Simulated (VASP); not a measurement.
The system is AlAs.

```
As Al
1.0
     0.00000    2.83040    2.83040
     2.83040    0.00000    2.83040
     2.83040    2.83040    0.00000
As Al
1 1
Direct
  0.75000 0.75000 0.75000
  0.00000 0.00000 0.00000
```

Base run:

- Program: VASP 6.6.1
- Functional: PBE exchange alone
- Potentials or basis: VASP PAW PBE potentials, release 64 (As, Al)
- Cutoff: 500 eV
- k mesh: 8 × 8 × 8
- Occupations: fermi-dirac, width 0.05 eV
- Spin: no spin polarisation

Its results: band gap on the k mesh 1.67 eV, indirect (least direct gap 2.17 eV); pressure 10.7 GPa.

Problem. The run is repeated on the same cell with these changes: functional from PBE exchange alone to RPBE; dispersion from none to D4. What comes out?

Solution. Band gap on the k mesh 1.51 eV, indirect (least direct gap 2.19 eV); pressure -1.0 GPa.

Several settings changed at once, so the effect can't be laid on one alone.

Caveats: the PAW data sets were made with another functional, which shifts forces and pressure a little (some runs).

A k mesh can miss the band edges.

Run times: of two timed runs behind this (inputs of 2 atoms), the shorter took 33 s of wall time and the longer 40 s, on one MPI rank of AMD EPYC 7R13. For example: RPBE+D4 single point, 40 s. Launch command: `mpirun -np 1 vasp_std > vasp.out`. The hosts were shared with other jobs, which can slow a run.
